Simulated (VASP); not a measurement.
A run of VASP 6.6.1 is set up as follows.

File INCAR:

```
SYSTEM = GdN
  PREC = Accurate
  ENCUT = 600
  EDIFF = 1E-6
  ISMEAR = -1
  SIGMA = 0.017
  LREAL = .FALSE.
  LASPH = .TRUE.
  NELM = 200
  ALGO = Normal
  ISIF = 2
  LWAVE = .FALSE.
  LCHARG = .TRUE.
  ISPIN = 2
  MAGMOM = 7 7 0 0
  LORBIT = 11
  LMAXMIX = 6
  LDAU = .TRUE.
  LDAUTYPE = 2
  LDAUL = 3 -1
  LDAUU = 6.65 0
  LDAUJ = 0 0
  LDAUPRINT = 1
  GGA = PE
  LELF = .TRUE.
  LVHAR = .TRUE.
  NBANDS = 35
  GGA_COMPAT = .FALSE.
```

KPOINTS

```
Automatic mesh
0
G
  6 6 6
  0 0 0
```

File POSCAR:

```
GdN
1.0
    4.9623481000      2.4811740500      2.4811740500
    2.4811740500      4.9623481000      2.4811740500
    2.4811740500      2.4811740500      4.9623481000
Gd N
2 2
Direct
    0.0000000000      0.0000000000      0.0000000000
    0.5000000000      0.5000000000      0.5000000000
    0.2500000000      0.2500000000      0.2500000000
    0.7500000000      0.7500000000      0.7500000000
```

Potentials or basis: VASP PAW PBE potentials, release 64 (Gd, N).

Launch:

```console
$ cat potpaw_PBE.64/Gd/POTCAR potpaw_PBE.64/N/POTCAR > POTCAR
$ mpirun -np 1 vasp_std > vasp.out
```

Task: Predict the site moments.

Result: Gd +6.87; N -0.11 μB.

Task: What does it give for the band gap on the k mesh?

Result: Zero (filled and empty bands overlap).

Task: Predict the pressure.

Result: 4.3 GPa.

Eigenvalues of the final occupation matrices:
```csv
site,spin,trace,eigenvalues
site 1 f,1,6.94,0.99 0.99 0.99 0.99 0.99 0.99 0.99
site 1 f,2,0.04,0.00 0.00 0.00 0.00 0.01 0.01 0.01
site 2 f,1,6.94,0.99 0.99 0.99 0.99 0.99 0.99 0.99
site 2 f,2,0.04,0.00 0.00 0.00 0.00 0.01 0.01 0.01
```

Caveat: the cell stands under pressure; spin-orbit coupling is left out, which moves the levels of the heavy elements. The state reached can hang on the start; a lower one may exist.

Run time: the PBE+U single point behind this (4 atoms in its input) took 36 min of wall time on one MPI rank of virtual AMD Turin. The host was shared, so the time is rough.
